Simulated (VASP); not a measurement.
# AlO6 (P4/mmm) in VASP: single point with PBE

Aim: the single point of AlO6 with PBE.

Everything below comes from runs of VASP 6.6.1. Logs are shortened: lines on timing, memory, paths and dates and some standing lists are left out, and cuts for length are marked.

### Step 1. The cell of the first run

It takes space group P4/mmm (No. 123, tetragonal). The conventional cell has a = 3.641 Å, b = 3.641 Å, c = 8.856 Å, α = 90.00°, β = 90.00°, γ = 90.00°. Al (site symmetry 4/mmm) has 8 O at 1.96 Å within 2.6 Å. O (site symmetry 4mm) has 1 O at 1.22 Å within 1.6 Å. O (site symmetry 2mm) has 1 O at 1.47 Å and 2 Al at 1.96 Å within 2.0 Å.

The cell was generated, and may not be a known phase.

### Step 2. Single point, PBE, collinear spin

File INCAR:

```
SYSTEM = AlO6
PREC = Accurate
ENCUT = 520
EDIFF = 1E-7
ISMEAR = 0
SIGMA = 0.1
LREAL = .False.
LASPH = .True.
NELM = 150
ALGO = Normal
ISIF = 2
LWAVE = .False.
LCHARG = .False.
ISPIN = 2
MAGMOM = 0 0.61 0.61 0 0 0 0
LORBIT = 11
GGA = PE
NBANDS = 32
```

File KPOINTS:

```
regular mesh
0
Gamma
  8 8 4
  0 0 0
```

File POSCAR:

```
AlO6
1.0
    3.6409000594      0.0000000000      0.0000000000
    0.0000000000      3.6409000594      0.0000000000
    0.0000000000      0.0000000000      8.8559670382
Al O
1 6
Direct
    0.0000000000      0.0000000000      0.0000000000
    0.5000000000      0.5000000000      0.4311807464
    0.5000000000      0.5000000000      0.5688192536
    0.0000000000      0.5000000000      0.9168974669
    0.5000000000      0.0000000000      0.0831025331
    0.5000000000      0.0000000000      0.9168974669
    0.0000000000      0.5000000000      0.0831025331
```

Potentials or basis: VASP PAW PBE potentials, release 64 (Al, O).

Command:

```
$ cat potpaw_PBE.64/Al/POTCAR potpaw_PBE.64/O/POTCAR > POTCAR
$ mpirun -np 1 vasp_std > vasp.out
```

OUTCAR:

```text
SYSTEM = AlO6
   PREC = Accurate
   ENCUT = 520
   EDIFF = 1E-7
   ISMEAR = 0
   LREAL = .False.
   LASPH = .True.
   NELM = 150
   ISIF = 2
   ISPIN = 2
   LORBIT = 11
   GGA = PE

 ion  position               nearest neighbor table
   1  0.000  0.000  0.000-   4 1.96   5 1.96   6 1.96   7 1.96   4 1.96   7 1.96   5 1.96   6 1.96

   2  0.500  0.500  0.431-   3 1.22
   3  0.500  0.500  0.569-   2 1.22
   4  0.000  0.500  0.917-   7 1.47   1 1.96   1 1.96
   5  0.500  0.000  0.083-   6 1.47   1 1.96   1 1.96
   6  0.500  0.000  0.917-   5 1.47   1 1.96   1 1.96
   7  0.000  0.500  0.083-   4 1.47   1 1.96   1 1.96

  LATTYP: Found a simple tetragonal cell.
 ALAT       =     3.6409000594
 C/A-ratio  =     2.4323565310

  Lattice vectors:

 A1 = (   3.6409000594,   0.0000000000,   0.0000000000)
 A2 = (   0.0000000000,   3.6409000594,   0.0000000000)
 A3 = (   0.0000000000,   0.0000000000,   8.8559670382)

Analysis of symmetry for initial positions (statically):
=====================================================================
 Subroutine PRICEL returns:
 Original cell was already a primitive cell.

 Routine SETGRP: Setting up the symmetry group for a
 simple tetragonal supercell.

 Subroutine GETGRP returns: Found 16 space group operations
 (whereof 16 operations were pure point group operations)
 out of a pool of 16 trial point group operations.

The static configuration has the point symmetry D_4h.

Analysis of symmetry for dynamics (positions and initial velocities):
=====================================================================
 Subroutine PRICEL returns:
 Original cell was already a primitive cell.

 Routine SETGRP: Setting up the symmetry group for a
 simple tetragonal supercell.

 Subroutine GETGRP returns: Found 16 space group operations
 (whereof 16 operations were pure point group operations)
 out of a pool of 16 trial point group operations.

The dynamic configuration has the point symmetry D_4h.

Analysis of structural, dynamic, and magnetic symmetry:
=====================================================================
 Subroutine PRICEL returns:
 Original cell was already a primitive cell.

 Routine SETGRP: Setting up the symmetry group for a
 simple tetragonal supercell.

 Subroutine GETGRP returns: Found 16 space group operations
 (whereof 16 operations were pure point group operations)
 out of a pool of 16 trial point group operations.

The overall configuration has the point symmetry D_4h.

 Subroutine INISYM returns: Found 16 space group operations
 (whereof 16 operations are pure point group operations),
 and found     1 'primitive' translations

----------------------------------------------------------------------------------------

                                     Primitive cell

  volume of cell :     117.3961

  direct lattice vectors                    reciprocal lattice vectors
     3.640900059  0.000000000  0.000000000     0.274657360  0.000000000  0.000000000
     0.000000000  3.640900059  0.000000000     0.000000000  0.274657360  0.000000000
     0.000000000  0.000000000  8.855967038     0.000000000  0.000000000  0.112918216

  length of vectors
     3.640900059  3.640900059  8.855967038     0.274657360  0.274657360  0.112918216

  position of ions in fractional coordinates (direct lattice)
     0.000000000  0.000000000  0.000000000
     0.500000000  0.500000000  0.431180746
     0.500000000  0.500000000  0.568819254
     0.000000000  0.500000000  0.916897467
     0.500000000  0.000000000  0.083102533
     0.500000000  0.000000000  0.916897467
     0.000000000  0.500000000  0.083102533

  ion indices of the primitive-cell ions
   primitive index   ion index
                 1           1
                 2           2
                 3           3
                 4           4
                 5           5
                 6           6
[... 33 lines left out ...]
  0.375000  0.000000  0.000000      4.000000
  0.500000  0.000000  0.000000      2.000000
  0.125000  0.125000  0.000000      4.000000
[... 16 lines left out ...]
  0.375000  0.125000  0.250000     16.000000
  0.500000  0.125000  0.250000      8.000000
 [... further k-points ...]
   k-points           NKPTS =     45   k-points in BZ     NKDIM =     45   number of bands    NBANDS=     32
   number of dos      NEDOS =    301   number of ions     NIONS =      7
   total plane-waves  NPLWV =  54880
   dimension x,y,z NGX =    28 NGY =   28 NGZ =   70
   dimension x,y,z NGXF=    56 NGYF=   56 NGZF=  140
   ions per type =               1   6
   NGX,Y,Z   is equivalent  to a cutoff of  12.78, 12.78, 13.14 a.u.
   NGXF,Y,Z  is equivalent  to a cutoff of  25.57, 25.57, 26.28 a.u.
 SYSTEM =  AlO6
   PREC   = accura    normal or accurate (medium, high low for compatibility)
   ISTART =      0    job   : 0-new  1-cont  2-samecut
   ICHARG =      2    charge: 1-file 2-atom 10-const
   ISPIN  =      2    spin polarized calculation?
   LNONCOLLINEAR =      F non collinear calculations
   LSORBIT =      F    spin-orbit coupling
   LASPH  =      T    aspherical Exc in radial PAW
   ENCUT  =  520.0 eV  38.22 Ry    6.18 a.u.   6.77  6.77 16.47*2*pi/ulx,y,z
   NELM   =    150;   NELMIN=  2; NELMDL= -5     # of ELM steps
   EDIFF  = 0.1E-06   stopping-criterion for ELM
   LREAL  =      F    real-space projection
   EDIFFG = 0.1E-05   stopping-criterion for IOM
   NSW    =      0    number of steps for IOM
   IBRION =     -1    ionic relax: 0-MD 1-quasi-New 2-CG
   NFREE  =      0    steps in history (QN), initial steepest desc. (CG)
   ISIF   =      2    stress and relaxation
   ISYM   =      2    0-nonsym 1-usesym 2-fastsym
   POTIM  = 0.5000    time-step for ionic-motion
   TEBEG  =    0.0;   TEEND  =   0.0 temperature during run
   PSTRESS=    0.0 pullay stress
   NELECT =      39.0000    total number of electrons
   NUPDOWN=      -1.0000    fix difference up-down
   EMIN   =  10.00;   EMAX   =-10.00  energy-range for DOS
   EFERMI =   0.00;   METHOD = LEGACY
   ISMEAR =     0;   SIGMA  =   0.10  broadening in eV -4-tet -1-fermi 0-gaus
   EFERMI_NEDOS =   21; number of points for ismear=-14 and -15
   IALGO  =     38    algorithm
   IMIX   =      4    mixing-type and parameters
     AMIX     =   0.40;   BMIX     =  1.00
     AMIX_MAG =   1.60;   BMIX_MAG =  1.00
  volume/ion in A,a.u.               =      16.77       113.18
  Fermi-wavevector in a.u.,A,eV,Ry     =   1.133823  2.142614 17.491027  1.285554
  Thomas-Fermi vector in A             =   2.270526
   LORBIT       =     11    0 simple, 1 ext, 2 COOP (PROOUT), +10 PAW based schemes
   GGA     = PE    functional components
   LHFCALC =     F    Hartree Fock is set to
   AEXX    =    0.0000 exact exchange contribution
   IVDW    =     0    specifies the selected vdW correction
   LEPSILON=     F    determine dielectric tensor
   LRPA    =     F    only Hartree local field effects (RPA)
 spin polarized calculation
 Gauss-broadening in eV      SIGMA  =   0.10
  energy-cutoff  :      520.00
  volume of cell :      117.40
 maximum number of plane-waves:      3192
 NGX is ok and might be reduce to    28

 number of electron      39.0000017 magnetization       2.0143286

 Free energy of the ion-electron system (eV)
  ---------------------------------------------------
  ext. energy  EPLUGINS =         0.00000000
  ---------------------------------------------------
  free energy    TOTEN  =       -37.35395137 eV

  energy without entropy =      -37.34044687  energy(sigma->0) =      -37.34719912

 E-fermi :  -0.4078     XC(G=0):  -7.3913

 val. band max:       -0.4087933445   @ k =   0.2500   0.1250   0.5000
 cond. band min:      -0.3913084111   @ k =   0.1250   0.1250   0.5000
 fundamental gap:      0.0174849334
 Fermi energy:        -0.4077560085

 spin component 1

 k-point     1 :       0.0000    0.0000    0.0000
  band No.  band energies     occupation
      1     -27.7598      1.00000
      2     -24.0492      1.00000
      3     -22.5450      1.00000
      4     -16.6565      1.00000
      5     -15.4815      1.00000
      6     -15.0804      1.00000
[... 805 lines left out ...]
     30      10.7638      0.00000
     31      11.3531      0.00000

 [... further k-points ...]

 spin component 2

 k-point     1 :       0.0000    0.0000    0.0000
  band No.  band energies     occupation
      1     -26.5589      1.00000
      2     -24.0440      1.00000
      3     -22.5393      1.00000
      4     -16.6478      1.00000
      5     -15.0727      1.00000
      6     -13.6958      1.00000
[... 805 lines left out ...]
     30      10.9208      0.00000
     31      11.6828      0.00000

 [... further k-points ...]

 [bands above 31 left out]

------------------------ aborting loop because EDIFF is reached ----------------------------------------

  FORCE on cell =-STRESS in cart. coord.  units (eV):
  Direction    XX          YY          ZZ          XY          YZ          ZX
  --------------------------------------------------------------------------------------
  -------------------------------------------------------------------------------------
  Total       -0.1003102     -0.1003102      1.9975199      0.0000000      0.0000000      0.0000000
  in kB       -1.3689965     -1.3689965     27.2614026      0.0000000      0.0000000      0.0000000
  external PRESSURE =       8.1744699 kB  Pullay stress =       0.0000000 kB

 VOLUME and BASIS-vectors are now :
 -----------------------------------------------------------------------------
  energy-cutoff  :      520.00
  volume of cell :      117.40
      direct lattice vectors                 reciprocal lattice vectors
     3.640900059  0.000000000  0.000000000     0.274657360  0.000000000  0.000000000
     0.000000000  3.640900059  0.000000000     0.000000000  0.274657360  0.000000000
     0.000000000  0.000000000  8.855967038     0.000000000  0.000000000  0.112918216

 POSITION                                       TOTAL-FORCE (eV/Angst)
 -----------------------------------------------------------------------------------
      0.00000      0.00000      0.00000        -0.000000     -0.000000      0.000000
      1.82045      1.82045      3.81852         0.000000     -0.000000     -1.144033
      1.82045      1.82045      5.03744        -0.000000      0.000000      1.144033
      0.00000      1.82045      8.12001        -0.000000     -0.000000     -0.263666
      1.82045      0.00000      0.73595        -0.000000     -0.000000      0.263666
      1.82045      0.00000      8.12001        -0.000000     -0.000000     -0.263666
      0.00000      1.82045      0.73595        -0.000000     -0.000000      0.263666
 -----------------------------------------------------------------------------------
    total drift:                                0.000000      0.000000      0.000000

  FREE ENERGIE OF THE ION-ELECTRON SYSTEM (eV)
  ---------------------------------------------------
  free  energy   TOTEN  =       -37.3539513652 eV

  energy  without entropy=      -37.3404468695  energy(sigma->0) =      -37.34719912

 total charge

# of ion       s       p       d       tot
------------------------------------------
    1        0.248   0.342   0.000   0.590
    2        1.612   3.296   0.000   4.908
    3        1.612   3.296   0.000   4.908
    4        1.600   3.330   0.000   4.930
    5        1.600   3.330   0.000   4.930
    6        1.600   3.330   0.000   4.930
    7        1.600   3.330   0.000   4.930
--------------------------------------------------
tot          9.873  20.252   0.000  30.125

 magnetization (x)

# of ion       s       p       d       tot
------------------------------------------
    1       -0.000  -0.000   0.000  -0.000
    2        0.010   0.798   0.000   0.808
    3        0.010   0.798   0.000   0.808
    4        0.000   0.004   0.000   0.004
    5        0.000   0.004   0.000   0.004
    6        0.000   0.004   0.000   0.004
    7        0.000   0.004   0.000   0.004
--------------------------------------------------
tot          0.021   1.610   0.000   1.631
```

It took 8.8 min on 1 thread of Intel Xeon 8481C, shared host; peak memory 0.41 GiB.

What came out:

```
Free energy                                           : -37.3540 eV
Pressure                                              : 0.8 GPa
Largest force                                         : 1.144 eV/Å
Net moment                                            : 2.01 μB per cell
Site moments                                          : Al -0.00; O +0.81, +0.00 (each value once) μB
Valence electrons inside the program's atomic spheres : Al 0.59; O 4.91, 4.93 (each value once)
```

Forces on the atoms (eV/Å):
```
Al   0.000  0.000  0.000
O    0.000  0.000 -1.144
O    0.000  0.000  1.144
O    0.000  0.000 -0.264
O    0.000  0.000  0.264
O    0.000  0.000 -0.264
O    0.000  0.000  0.264
```

Levels at points of the mesh, in eV from the Fermi level:
Spin up:
```tsv
k point	band 18	band 19	band 20	band 21	band 22	band 23	band 24	band 25
(0.00, 0.00, 0.00)	-1.26	-1.26	-0.05	-0.05	2.67	3.42	4.24	5.17
(0.50, 0.00, 0.00)	-1.56	-1.24	-0.92	-0.72	3.62	3.63	6.44	7.63
(0.50, 0.50, 0.00)	-1.50	-1.50	-0.51	0.65	3.77	3.77	7.72	8.58
(0.00, 0.00, 0.50)	-1.26	-1.26	-0.05	-0.05	2.71	3.43	4.24	5.45
(0.50, 0.00, 0.50)	-1.55	-1.24	-0.92	-0.72	3.58	3.66	6.67	7.29
(0.50, 0.50, 0.50)	-1.49	-1.49	-0.51	0.65	3.75	3.75	8.11	8.47
```
Spin down:
| k point | band 15 | band 16 | band 17 | band 18 | band 19 | band 20 | band 21 | band 22 | band 23 | band 24 |
| --- | --- | --- | --- | --- | --- | --- | --- | --- | --- | --- |
| (0.00, 0.00, 0.00) | -3.75 | -2.90 | -2.90 | -0.04 | -0.04 | 1.10 | 1.10 | 2.70 | 3.42 | 4.25 |
| (0.50, 0.00, 0.00) | -4.83 | -2.77 | -2.40 | -0.91 | -0.71 | 0.65 | 1.14 | 3.64 | 3.67 | 6.52 |
| (0.50, 0.50, 0.00) | -4.65 | -2.76 | -2.33 | -0.51 | 0.67 | 0.76 | 0.76 | 3.79 | 3.79 | 7.80 |
| (0.00, 0.00, 0.50) | -3.75 | -2.90 | -2.90 | -0.04 | -0.04 | 1.10 | 1.10 | 2.75 | 3.43 | 4.25 |
| (0.50, 0.00, 0.50) | -4.83 | -2.77 | -2.40 | -0.90 | -0.71 | 0.68 | 1.13 | 3.60 | 3.67 | 6.70 |
| (0.50, 0.50, 0.50) | -4.65 | -2.76 | -2.32 | -0.51 | 0.67 | 0.78 | 0.78 | 3.76 | 3.76 | 8.23 |

Caveat: the standard files for N, O and F lose accuracy on very short bonds; forces of over 1 eV/Å act on the atoms, so gaps and moduli don't describe the material at rest.
